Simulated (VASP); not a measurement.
# Re (P6_3/mmc) in VASP: a series of runs, part 2 of 3

VASP 6.6.1.

## Step 3: Single point, RPBE

This run uses another cell than the first one, of 15.11 Å³/atom.

The input, INCAR:

```
PREC = Accurate ; ENCUT = 520
EDIFF = 1E-6 ; ISMEAR = -1
SIGMA = 0.1 ; LREAL = False
LASPH = True ; NELM = 100
ALGO = Normal ; ISIF = 2
LWAVE = False ; LCHARG = True
GGA = RP ; LELF = True
LVHAR = True ; NBANDS = 14
```

The input, KPOINTS:

```
regular mesh
0
Gamma
  21 21 12
```

The input, POSCAR:

```
Re
1.0
    2.7863887264      0.0000000000      0.0000000000
   -1.3931943632      2.4130834219      0.0000000000
    0.0000000000      0.0000000000      4.4957098969
Re
2
Direct
    0.3333333333      0.6666666667      0.2500000000
    0.6666666667      0.3333333333      0.7500000000
```

Potentials or basis: VASP PAW PBE potentials, release 64 (Re).

The run is started by

```sh
$ cat potpaw_PBE.64/Re/POTCAR > POTCAR
$ mpirun -np 1 vasp_std > vasp.out
```

OUTCAR:

```text
PREC = Accurate
   ENCUT = 520
   EDIFF = 1E-6
   ISMEAR = -1
   LREAL = False
   LASPH = True
   NELM = 100
   ISIF = 2
   GGA = RP

 ion  position               nearest neighbor table
   1  0.333  0.667  0.250-   2 2.76   2 2.76   2 2.76   2 2.76   2 2.76   2 2.76
   2  0.667  0.333  0.750-   1 2.76   1 2.76   1 2.76   1 2.76   1 2.76   1 2.76

  LATTYP: Found a hexagonal cell.
 ALAT       =     2.7863887264
 C/A-ratio  =     1.6134539500

  Lattice vectors:

 A1 = (   2.7863887264,   0.0000000000,   0.0000000000)
 A2 = (  -1.3931943632,   2.4130834219,   0.0000000000)
 A3 = (   0.0000000000,   0.0000000000,   4.4957098969)

Analysis of symmetry for initial positions (statically):
=====================================================================
 Subroutine PRICEL returns:
 Original cell was already a primitive cell.

 Routine SETGRP: Setting up the symmetry group for a
 hexagonal supercell.

 Subroutine GETGRP returns: Found 24 space group operations
 (whereof 12 operations were pure point group operations)
 out of a pool of 24 trial point group operations.

The static configuration has the point symmetry D_3d.
 The point group associated with its full space group is D_6h.

Analysis of symmetry for dynamics (positions and initial velocities):
=====================================================================
 Subroutine PRICEL returns:
 Original cell was already a primitive cell.

 Routine SETGRP: Setting up the symmetry group for a
 hexagonal supercell.

 Subroutine GETGRP returns: Found 24 space group operations
 (whereof 12 operations were pure point group operations)
 out of a pool of 24 trial point group operations.

The dynamic configuration has the point symmetry D_3d.
 The point group associated with its full space group is D_6h.

 Subroutine INISYM returns: Found 24 space group operations
 (whereof 12 operations are pure point group operations),
 and found     1 'primitive' translations

----------------------------------------------------------------------------------------

                                     Primitive cell

  volume of cell :      30.2282

  direct lattice vectors                    reciprocal lattice vectors
     2.786388726  0.000000000  0.000000000     0.358887470  0.207203777  0.000000000
    -1.393194363  2.413083422  0.000000000     0.000000000  0.414407555  0.000000000
     0.000000000  0.000000000  4.495709897     0.000000000  0.000000000  0.222434281

  length of vectors
     2.786388726  2.786388726  4.495709897     0.414407555  0.414407555  0.222434281

  position of ions in fractional coordinates (direct lattice)
     0.333333333  0.666666667  0.250000000
     0.666666667  0.333333333  0.750000000

  ion indices of the primitive-cell ions
   primitive index   ion index
                 1           1
                 2           2

----------------------------------------------------------------------------------------

 KPOINTS: regular mesh

Automatic generation of k-mesh.
 Grid dimensions read from file:
 generate k-points for:   21   21   12

 Generating k-lattice:

[... 42 lines left out ...]
 [... further k-points ...]
   k-points           NKPTS =    336   k-points in BZ     NKDIM =    336   number of bands    NBANDS=     14
   number of dos      NEDOS =    301   number of ions     NIONS =      2
   total plane-waves  NPLWV =  20736
   dimension x,y,z NGX =    24 NGY =   24 NGZ =   36
   dimension x,y,z NGXF=    48 NGYF=   48 NGZF=   72
   ions per type =               2
   NGX,Y,Z   is equivalent  to a cutoff of  14.32, 14.32, 13.31 a.u.
   NGXF,Y,Z  is equivalent  to a cutoff of  28.64, 28.64, 26.62 a.u.
 SYSTEM =  unknown system
   PREC   = accura    normal or accurate (medium, high low for compatibility)
   ISTART =      0    job   : 0-new  1-cont  2-samecut
   ICHARG =      2    charge: 1-file 2-atom 10-const
   ISPIN  =      1    spin polarized calculation?
   LNONCOLLINEAR =      F non collinear calculations
   LSORBIT =      F    spin-orbit coupling
   LASPH  =      T    aspherical Exc in radial PAW
   ENCUT  =  520.0 eV  38.22 Ry    6.18 a.u.   5.18  5.18  8.36*2*pi/ulx,y,z
   NELM   =    100;   NELMIN=  2; NELMDL= -5     # of ELM steps
   EDIFF  = 0.1E-05   stopping-criterion for ELM
   LREAL  =      F    real-space projection
   EDIFFG = 0.1E-04   stopping-criterion for IOM
   NSW    =      0    number of steps for IOM
   IBRION =     -1    ionic relax: 0-MD 1-quasi-New 2-CG
   NFREE  =      0    steps in history (QN), initial steepest desc. (CG)
   ISIF   =      2    stress and relaxation
   ISYM   =      2    0-nonsym 1-usesym 2-fastsym
   POTIM  = 0.5000    time-step for ionic-motion
   TEBEG  =    0.0;   TEEND  =   0.0 temperature during run
   PSTRESS=    0.0 pullay stress
   NELECT =      14.0000    total number of electrons
   NUPDOWN=      -1.0000    fix difference up-down
   EMIN   =  10.00;   EMAX   =-10.00  energy-range for DOS
   EFERMI =   0.00;   METHOD = LEGACY
   ISMEAR =    -1;   SIGMA  =   0.10  broadening in eV -4-tet -1-fermi 0-gaus
   EFERMI_NEDOS =   21; number of points for ismear=-14 and -15
   IALGO  =     38    algorithm
   IMIX   =      4    mixing-type and parameters
     AMIX     =   0.40;   BMIX     =  1.00
     AMIX_MAG =   1.60;   BMIX_MAG =  1.00
  volume/ion in A,a.u.               =      15.11       101.99
  Fermi-wavevector in a.u.,A,eV,Ry     =   1.266621  2.393567 21.828223  1.604329
  Thomas-Fermi vector in A             =   2.399812
   LORBIT       =      0    0 simple, 1 ext, 2 COOP (PROOUT), +10 PAW based schemes
   GGA     = RP    functional components
   LHFCALC =     F    Hartree Fock is set to
   AEXX    =    0.0000 exact exchange contribution
   IVDW    =     0    specifies the selected vdW correction
   LEPSILON=     F    determine dielectric tensor
   LRPA    =     F    only Hartree local field effects (RPA)
 non-spin polarized calculation
  energy-cutoff  :      520.00
  volume of cell :       30.23
 maximum number of plane-waves:       829
 NGX is ok and might be reduce to    24

 number of electron      14.0000000 magnetization

 Free energy of the ion-electron system (eV)
  ---------------------------------------------------
  ext. energy  EPLUGINS =         0.00000000
  ---------------------------------------------------
  free energy    TOTEN  =       -23.66469633 eV

  energy without entropy =      -23.60826266  energy(sigma->0) =      -23.63647949

 E-fermi :   7.6374     XC(G=0): -13.5549

 val. band max:        7.6349900022   @ k =   0.3333   0.1905   0.4167
 cond. band min:       7.6444296729   @ k =   0.4762   0.0476   0.5000
 fundamental gap:      0.0094396707
 Fermi energy:         7.6373818328

 k-point     1 :       0.0000    0.0000    0.0000
  band No.  band energies     occupation
      1      -2.0387      2.00000
      2       1.2149      2.00000
      3       6.1283      2.00000
      4       6.1283      2.00000
      5       6.1395      2.00000
      6       6.9311      1.99829
      7       6.9311      1.99829
      8       7.8193      0.27902
      9       7.8193      0.27902
     10       8.1934      0.00766
     11      10.8776      0.00000
     12      10.8776      0.00000
     13      17.3260      0.00000
     14      21.6974      0.00000
[... 377 lines left out ...]
      1       0.1643      2.00000
      2       2.8317      2.00000
      3       4.3915      2.00000
      4       4.4543      2.00000
      5       5.9573      2.00000
      6       6.2232      2.00000
      7       7.3311      1.91065
      8       7.8293      0.25588
      9       8.4323      0.00071
     10       9.2316      0.00000
     11      11.4162      0.00000
     12      16.0943      0.00000
     13      16.8322      0.00000
     14      22.6091      0.00000

 [... further k-points ...]

------------------------ aborting loop because EDIFF is reached ----------------------------------------

  FORCE on cell =-STRESS in cart. coord.  units (eV):
  Direction    XX          YY          ZZ          XY          YZ          ZX
  --------------------------------------------------------------------------------------
  -------------------------------------------------------------------------------------
  Total       -0.1262383     -0.1262383     -0.1348777      0.0000000     -0.0000000     -0.0000000
  in kB       -6.6909773     -6.6909773     -7.1488847      0.0000000     -0.0000000     -0.0000000
  external PRESSURE =      -6.8436131 kB  Pullay stress =       0.0000000 kB

 VOLUME and BASIS-vectors are now :
 -----------------------------------------------------------------------------
  energy-cutoff  :      520.00
  volume of cell :       30.23
      direct lattice vectors                 reciprocal lattice vectors
     2.786388726  0.000000000  0.000000000     0.358887470  0.207203777  0.000000000
    -1.393194363  2.413083422  0.000000000     0.000000000  0.414407555  0.000000000
     0.000000000  0.000000000  4.495709897     0.000000000  0.000000000  0.222434281

 POSITION                                       TOTAL-FORCE (eV/Angst)
 -----------------------------------------------------------------------------------
     -0.00000      1.60872      1.12393        -0.000000      0.000000      0.000000
      1.39319      0.80436      3.37178         0.000000     -0.000000      0.000000
 -----------------------------------------------------------------------------------
    total drift:                               -0.000000      0.000000     -0.000000

  FREE ENERGIE OF THE ION-ELECTRON SYSTEM (eV)
  ---------------------------------------------------
  free  energy   TOTEN  =       -23.6646963337 eV

  energy  without entropy=      -23.6082626560  energy(sigma->0) =      -23.63647949
```

stdout:

```text
POSCAR found type information on POSCAR Re
 POSCAR found :  1 types and       2 ions
 scaLAPACK will be used
 -----------------------------------------------------------------------------
|                                                                             |
|                                                                             |
|     You enforced a specific xc type in the INCAR file but a different       |
|     I HOPE YOU KNOW WHAT YOU ARE DOING!                                     |
|                                                                             |
 -----------------------------------------------------------------------------

 LDA part: xc-table for (Slater+PW92), standard interpolation
 POSCAR, INCAR and KPOINTS ok, starting setup
 FFT: planning ... GRIDC
 FFT: planning ... GRID_SOFT
 FFT: planning ... GRID
 WAVECAR not read
 entering main loop
```

Wall time 3.6 min (1 thread of AMD EPYC 7R13, shared host); peak memory 0.26 GiB.

What came out:

```yaml
Free_energy: -23.6647 eV
Pressure: -0.7 GPa
Band_gap_on_the_k_mesh: zero (bands 7 and 8 overlap by 3.08 eV)
```

Levels at points of the mesh, in eV from the Fermi level:
```tsv
k point	band 5	band 6	band 7	band 8	band 9	band 10
(0.00, 0.00, 0.00)	-1.50	-0.71	-0.71	0.18	0.18	0.56
(0.00, 0.00, 0.50)	-1.64	-1.64	-1.64	-1.64	2.45	2.45
```

Caveat: the PAW data sets were made with another functional, which shifts forces and pressure a little; spin-orbit coupling is left out, which moves the levels of the heavy elements.

(Continued in part 3 of 3.)
